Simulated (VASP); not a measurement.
# Ru (P6/mmm) in VASP: a series of runs

The runs below take Ru through relaxation of cell and atoms, with LDA.

All numbers are computed with VASP 6.6.1; they aren't measurements. Logs are shortened: lines on timing, memory, paths and dates and some standing lists are left out, and cuts for length are marked.

## (1) The cell of the first run

The structure is hexagonal, space group P6/mmm (No. 191). The conventional cell has a = 3.578 Å, b = 3.578 Å, c = 2.219 Å, α = 90.00°, β = 90.00°, γ = 120.00°. Within 2.9 Å of Ru (site symmetry 6/mmm) lie 14 Ru at 2.22 to 2.34 Å. Within 2.7 Å of Ru (site symmetry -6m2) lie 11 Ru at 2.07 to 2.34 Å.

This isn't the form of Ru at room conditions, which is hcp.

## (2) Relaxation of cell and atoms, LDA, target pressure 510 GPa, at which the enthalpy is minimised

INCAR reads:

```
SYSTEM = Ru
PREC = Accurate
ENCUT = 600
EDIFF = 1E-6
ISMEAR = -1
SIGMA = 0.1
LREAL = .FALSE.
LASPH = .TRUE.
NELM = 60
ALGO = Normal
ISIF = 3
LWAVE = .FALSE.
LCHARG = .FALSE.
IBRION = 2
NSW = 60
EDIFFG = -0.005
PSTRESS = 5100.0
```

KPOINTS reads:

```
regular mesh
0
G
  10 10 14
  0 0 0
```

POSCAR reads:

```
Ru
1.0
    3.5782880406      0.0000000000      0.0000000000
   -1.7891440203      3.0988883453      0.0000000000
    0.0000000000      0.0000000000      2.2185385852
Ru
3
Direct
    0.0000000000      0.0000000000      0.0000000000
    0.3333333333      0.6666666667      0.5000000000
    0.6666666667      0.3333333333      0.5000000000
```

Potentials or basis: VASP PAW LDA potentials, release 64 (Ru_pv).

On the command line:

```sh
$ cat potpaw_LDA.64/Ru_pv/POTCAR > POTCAR
$ mpirun -np 1 vasp_std > vasp.out
```

OUTCAR:

```text
SYSTEM = Ru
   PREC = Accurate
   ENCUT = 600
   EDIFF = 1E-6
   ISMEAR = -1
   LREAL = .FALSE.
   LASPH = .TRUE.
   NELM = 60
   ISIF = 3
   IBRION = 2
   NSW = 60
   EDIFFG = -0.005
   PSTRESS = 5100.0

 ion  position               nearest neighbor table
   1  0.000  0.000  0.000-   2 2.34   3 2.34   2 2.34   3 2.34   3 2.34   3 2.34   2 2.34   2 2.34
                             3 2.34   3 2.34   2 2.34   2 2.34
   2  0.333  0.667  0.500-   3 2.07   3 2.07   3 2.07   1 2.34   1 2.34   1 2.34   1 2.34   1 2.34
                             1 2.34   3 3.03   3 3.03   3 3.03   3 3.03   3 3.03   3 3.03
   3  0.667  0.333  0.500-   2 2.07   2 2.07   2 2.07   1 2.34   1 2.34   1 2.34   1 2.34   1 2.34
                             1 2.34   2 3.03   2 3.03   2 3.03   2 3.03   2 3.03   2 3.03

  LATTYP: Found a hexagonal cell.
 ALAT       =     3.5782880406
 C/A-ratio  =     0.6200000000

  Lattice vectors:

 A1 = (   3.5782880406,   0.0000000000,   0.0000000000)
 A2 = (  -1.7891440203,   3.0988883453,   0.0000000000)
 A3 = (   0.0000000000,   0.0000000000,   2.2185385852)

Analysis of symmetry for initial positions (statically):
=====================================================================
 Subroutine PRICEL returns:
 Original cell was already a primitive cell.

 Routine SETGRP: Setting up the symmetry group for a
 hexagonal supercell.

 Subroutine GETGRP returns: Found 24 space group operations
 (whereof 24 operations were pure point group operations)
 out of a pool of 24 trial point group operations.

The static configuration has the point symmetry D_6h.

Analysis of symmetry for dynamics (positions and initial velocities):
=====================================================================
 Subroutine PRICEL returns:
 Original cell was already a primitive cell.

 Routine SETGRP: Setting up the symmetry group for a
 hexagonal supercell.

 Subroutine GETGRP returns: Found 24 space group operations
 (whereof 24 operations were pure point group operations)
 out of a pool of 24 trial point group operations.

The dynamic configuration has the point symmetry D_6h.

 Subroutine INISYM returns: Found 24 space group operations
 (whereof 24 operations are pure point group operations),
 and found     1 'primitive' translations

----------------------------------------------------------------------------------------

                                     Primitive cell

  volume of cell :      24.6007

  direct lattice vectors                    reciprocal lattice vectors
[... 102 lines left out ...]
   EMIN   =  10.00;   EMAX   =-10.00  energy-range for DOS
   EFERMI =   0.00;   METHOD = LEGACY
   ISMEAR =    -1;   SIGMA  =   0.10  broadening in eV -4-tet -1-fermi 0-gaus
   EFERMI_NEDOS =   21; number of points for ismear=-14 and -15
   IALGO  =     38    algorithm
   IMIX   =      4    mixing-type and parameters
     AMIX     =   0.40;   BMIX     =  1.00
     AMIX_MAG =   1.60;   BMIX_MAG =  1.00
  volume/ion in A,a.u.               =       8.20        55.34
  Fermi-wavevector in a.u.,A,eV,Ry     =   1.956629  3.697493 52.088513  3.828398
  Thomas-Fermi vector in A             =   2.982690
   LORBIT       =      0    0 simple, 1 ext, 2 COOP (PROOUT), +10 PAW based schemes
   GGA     = CA    functional components
   LHFCALC =     F    Hartree Fock is set to
   AEXX    =    0.0000 exact exchange contribution
   IVDW    =     0    specifies the selected vdW correction
   LEPSILON=     F    determine dielectric tensor
   LRPA    =     F    only Hartree local field effects (RPA)
 conjugate gradient relaxation of ions
 non-spin polarized calculation
  energy-cutoff  :      600.00
  volume of cell :       24.60
 maximum number of plane-waves:       837
 NGX is ok and might be reduce to    30

--------------------------------------- Ionic step        1  -------------------------------------------

 number of electron      41.9999998 magnetization

 Free energy of the ion-electron system (eV)
  ---------------------------------------------------
  ext. energy  EPLUGINS =         0.00000000
  ---------------------------------------------------
  free energy    TOTEN  =       -14.75482771 eV

  energy without entropy =      -14.69100206  energy(sigma->0) =      -14.72291489

------------------------ aborting loop because EDIFF is reached ----------------------------------------

  FORCE on cell =-STRESS in cart. coord.  units (eV):
  Direction    XX          YY          ZZ          XY          YZ          ZX
  --------------------------------------------------------------------------------------
  -------------------------------------------------------------------------------------
  Total       82.8264488     82.8264488     77.6767226      0.0000000      0.0000000      0.0000000
  in kB     5394.2542414   5394.2542417   5058.8670241      0.0000000      0.0000000      0.0000000
  external PRESSURE =     182.4585024 kB  Pullay stress =    5100.0000000 kB
[... 100 lines left out ...]
  energy  without entropy=      -15.6995743618  energy(sigma->0) =      -15.73222404

  enthalpy is  TOTEN    =        63.5266563180 eV   P V=       79.2915300417

[... ionic steps 4 to 8 ...]

--------------------------------------- Ionic step        9  -------------------------------------------

 number of electron      42.0000001 magnetization

------------------------ aborting loop because EDIFF is reached ----------------------------------------
[... 73 lines left out ...]
--------------------------------------- Ionic step       11  -------------------------------------------

 number of electron      42.0000002 magnetization

 Free energy of the ion-electron system (eV)
  ---------------------------------------------------
  ext. energy  EPLUGINS =         0.00000000
  ---------------------------------------------------
  free energy    TOTEN  =       -15.40459151 eV

  energy without entropy =      -15.33914051  energy(sigma->0) =      -15.37186601

 E-fermi :  24.6011     XC(G=0): -17.6065

 val. band max:       24.6001232625   @ k =   0.3000  -0.0000   0.1429
 cond. band min:      24.6130245996   @ k =   0.3000   0.3000   0.3571
 fundamental gap:      0.0129013371
 Fermi energy:        24.6010956392

 k-point     1 :       0.0000    0.0000    0.0000
  band No.  band energies     occupation
      1     -22.0723      2.00000
      2     -22.0723      2.00000
      3     -21.0293      2.00000
      4     -21.0293      2.00000
      5     -19.1269      2.00000
      6     -17.9223      2.00000
[... 661 lines left out ...]
     24      26.4703      0.00000
     25      27.7980      0.00000

 [... further k-points ...]
[... 5 lines left out ...]
  --------------------------------------------------------------------------------------
  -------------------------------------------------------------------------------------
  Total       78.9115276     78.9115276     78.9374877      0.0000000      0.0000000      0.0000000
  in kB     5099.2545874   5099.2545879   5100.9321273      0.0000000      0.0000000      0.0000000
  external PRESSURE =      -0.1862325 kB  Pullay stress =    5100.0000000 kB
[... 22 lines left out ...]
  energy  without entropy=      -15.3391405104  energy(sigma->0) =      -15.37186601

  enthalpy is  TOTEN    =        63.5184714003 eV   P V=       78.9230629110

 reached required accuracy - stopping structural energy minimisation
```

OSZICAR:

```text
N       E                     dE             d eps       ncg     rms          rms(c)
DAV:   1     0.549916663778E+03    0.54992E+03   -0.27484E+04  5600   0.222E+03
DAV:   2     0.163021765690E+01   -0.54829E+03   -0.54091E+03  6006   0.629E+02
DAV:   3    -0.157097845132E+02   -0.17340E+02   -0.16981E+02  6044   0.118E+02
DAV:   4    -0.159380941564E+02   -0.22831E+00   -0.22781E+00  6356   0.122E+01
[... 86 lines left out ...]
DAV:   4    -0.154062756044E+02   -0.13876E-05   -0.51488E-06  5339   0.254E-02    0.564E-03
DAV:   5    -0.154062758763E+02   -0.27186E-06   -0.13110E-06  2869   0.148E-02
  10 F= 0.63518471E+02 E0= 0.63551198E+02  d E =-.115994E-05
       N       E                     dE             d eps       ncg     rms          rms(c)
DAV:   1    -0.154045916186E+02    0.16840E-02   -0.49044E-06  5248   0.263E-02    0.749E-03
DAV:   2    -0.154045915107E+02    0.10797E-06   -0.35154E-07  2800   0.636E-03
  11 F= 0.63518471E+02 E0= 0.63551197E+02  d E =-.117273E-05
```

CONTCAR:

```text
Ru
   1.00000000000000
     3.6045944254561917    0.0000000000000000    0.0000000000000000
    -1.8022972127280958    3.1216703429427182   -0.0000000000000000
     0.0000000000000000    0.0000000000000000    2.2034382921615827
  Ru
     3
Direct
     0.0000000000000000    0.0000000000000000    0.0000000000000000
     0.3333333332999970    0.6666666667000030    0.5000000000000000
     0.6666666667000030    0.3333333332999970    0.5000000000000000

  0.00000000E+00  0.00000000E+00  0.00000000E+00
  0.00000000E+00  0.00000000E+00  0.00000000E+00
  0.00000000E+00  0.00000000E+00  0.00000000E+00
```

Run time: 3.9 min. Hardware: 1 thread of AMD EPYC 9R45 (Zen 5), shared host; peak memory 0.16 GiB.

Results:

- Free energy: -15.4046 eV
- Relaxed volume: 8.26 Å³/atom
- Relaxed cell: a = 3.605 Å, b = 3.605 Å, c = 2.203 Å, α = 90.00°, β = 90.00°, γ = 120.00°
- Space group after relaxing (to 0.1 Å): P6/mmm (No. 191)
- Energy change on relaxing (the run minimises the enthalpy): -216.6 meV/atom
- Ionic steps: 11
- Pressure after relaxing: 510.0 GPa
- Band gap on the k mesh: zero (bands 21 and 22 overlap by 5.16 eV)

Step by step:
```
step  energy change (eV)  largest force (eV/Å)  pressure (GPa)  volume (Å³)
   1              0.0000                0.0000          528.25        24.60
   2             -8.0447                0.0000          293.63        28.02
   3             -1.0100                0.0000          500.42        24.91
   4             -0.9045                0.0000          503.34        24.88
   5              1.0069                0.0000          550.49        24.35
   6             -0.6640                0.0000          509.73        24.80
   7             -0.6508                0.0000          509.97        24.79
   8             -0.6456                0.0000          510.14        24.79
   9             -0.7034                0.0000          508.67        24.81
  10             -0.6514                0.0000          509.89        24.79
  11             -0.6498                0.0000          509.98        24.79
```

Final structure:
```yaml
crystal:
  lattice:
    - [3.60459, 0.00000, 0.00000]
    - [-1.80230, 3.12167, 0.00000]
    - [0.00000, 0.00000, 2.20344]
  atoms:
    - { symbol: Ru, position: [0.00000, 0.00000, 0.00000] }
    - { symbol: Ru, position: [0.33333, 0.66667, 0.50000] }
    - { symbol: Ru, position: [0.66667, 0.33333, 0.50000] }
```

Caveat: the cell is relaxed towards a set pressure, so the run minimises the enthalpy, not the energy.

## (3) Relaxation of cell and atoms, LDA, target pressure 510 GPa, at which the enthalpy is minimised

INCAR reads:

```
PREC = Accurate
ENCUT = 600
EDIFF = 1E-6
ISMEAR = -1
SIGMA = 0.1
LREAL = False
LASPH = True
NELM = 100
ALGO = Normal
ISIF = 3
LWAVE = False
LCHARG = False
GGA = CA
IBRION = 2
NSW = 32
EDIFFG = -0.005
PSTRESS = 5100.0
```

KPOINTS reads:

```
regular mesh
0
Gamma
  10 10 14
```

POSCAR reads:

```
Ru
1.0
    3.5943792425      0.0000000000      0.0000000000
   -1.7971896212      3.1128237348      0.0000000000
    0.0000000000      0.0000000000      2.2005854998
Ru
3
Direct
    0.0000000000      0.0000000000      0.0000000000
    0.3333333333      0.6666666667      0.5000000000
    0.6666666667      0.3333333333      0.5000000000
```

Potentials or basis: VASP PAW LDA potentials, release 64 (Ru_pv).

On the command line:

```sh
$ cat potpaw_LDA.64/Ru_pv/POTCAR > POTCAR
$ mpirun -np 1 vasp_std > vasp.out
```

Run time: 2.6 min. Hardware: 1 thread of AMD EPYC 9R45 (Zen 5), shared host; peak memory 0.16 GiB.

The run converged. Its results:

```yaml
Free_energy: -15.4056 eV
Relaxed_volume: 8.26 Å³/atom
Relaxed_cell: a = 3.605 Å, b = 3.605 Å, c = 2.204 Å, α = 90.00°, β = 90.00°, γ = 120.00°
Space_group_after_relaxing_to_0.1_Å: P6/mmm (No. 191)
Energy_change_on_relaxing_the_run_minimises_the_enthalpy: -185.9 meV/atom
Ionic_steps: 9
Pressure_after_relaxing: 510.0 GPa
Band_gap_on_the_k_mesh: zero (bands 21 and 22 overlap by 5.16 eV)
```

The path:
```tsv
step	energy change (eV)	largest force (eV/Å)	pressure (GPa)	volume (Å³)
1	0.0000	0.0000	525.37	24.62
2	-7.5005	0.0000	317.10	27.54
3	-0.6021	0.0000	508.77	24.81
4	-0.5618	0.0000	509.87	24.80
5	-0.5507	0.0000	510.21	24.79
6	-0.5245	0.0000	510.73	24.78
7	-0.5454	0.0000	510.33	24.79
8	-0.6796	0.0000	506.70	24.83
9	-0.5577	0.0000	509.97	24.79
```

Final structure:
```yaml
crystal:
  lattice:
    - [3.60451, 0.00000, 0.00000]
    - [-1.80226, 3.12160, 0.00000]
    - [0.00000, 0.00000, 2.20357]
  atoms:
    - { symbol: Ru, position: [0.00000, 0.00000, 0.00000] }
    - { symbol: Ru, position: [0.33333, 0.66667, 0.50000] }
    - { symbol: Ru, position: [0.66667, 0.33333, 0.50000] }
```

Levels at points of the mesh, in eV from the Fermi level:
| k point | band 17 | band 18 | band 19 | band 20 | band 21 | band 22 | band 23 | band 24 | band 25 |
| --- | --- | --- | --- | --- | --- | --- | --- | --- | --- |
| (0.00, 0.00, 0.00) | -5.86 | -4.63 | -4.63 | -2.93 | -2.93 | -2.82 | -2.82 | 3.94 | 3.94 |
| (0.50, 0.00, 0.00) | -5.18 | -4.66 | -2.22 | -2.15 | 1.28 | 1.87 | 1.95 | 1.95 | 2.32 |
| (0.00, 0.00, 0.50) | -4.29 | -3.60 | -3.60 | 1.28 | 1.28 | 2.82 | 2.82 | 5.78 | 7.91 |
| (0.50, 0.00, 0.50) | -4.54 | -3.32 | -1.55 | -0.21 | 0.60 | 1.80 | 2.90 | 4.96 | 5.80 |

Caveat: the cell is relaxed towards a set pressure, so the run minimises the enthalpy, not the energy.
